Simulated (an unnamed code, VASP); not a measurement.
## TiAl3: VASP beside the unnamed code

```
Ti Al
1.0
    -1.91111    1.91111    4.28067
     1.91111   -1.91111    4.28067
     1.91111    1.91111   -4.28067
Ti Al
1 3
Direct
  0.00000 0.00000 0.00000
  0.25000 0.75000 0.50000
  0.75000 0.25000 0.50000
  0.50000 0.50000 0.00000
```

Alike in both runs: task relaxation of cell and atoms; functional BLYP; dispersion D4; k mesh 10 × 10 × 10; occupations fermi-dirac, width 0.05 eV; no spin polarisation.

```csv
,VASP,unnamed code
version,VASP 6.6.1,unnamed code
potentials or method,"VASP PAW PBE potentials, release 64 (Ti_sv, Al)",unnamed-code PAW
plane-wave cutoff (eV),600,420
valence electrons in the cell,21,21
```

The unnamed code gave:

```
gap on the k mesh at the Fermi level, each at its own relaxed structure (eV)  : none
relaxed volume (Å³/atom)                                                      : 15.43
relaxed length of the cell vector where the two differ most in proportion (Å) : 5.044
```

Task: Which values does VASP return?

Result: gap on the k mesh at the Fermi level, each at its own relaxed structure (eV): none; relaxed volume (Å³/atom): 15.45; relaxed length of the cell vector where the two differ most in proportion (Å): 5.046.

VASP's potentials were made for PBE, not for BLYP. A gap of «none» marks a metal or a gap that the smearing closes.

Noted on the unnamed code's run: the plane-wave basis is chosen anew once the cell has moved, so the energies of steps on either side of that aren't comparable.

Time and hardware:

- unnamed code: 27 s of wall time on 1 thread of an Intel Xeon at 2.3 GHz, started by `dft run input.yaml --threads 1 --pin off --max-ram 3584MiB --backend cpu --events-out ev --progress --plain --runs-dir out`.

Each time is that of a single run on a shared host, so it is rough. The unnamed code's time covers its whole relaxation, of 6 steps. The unnamed code was a development build. These times show the scale of the cost.
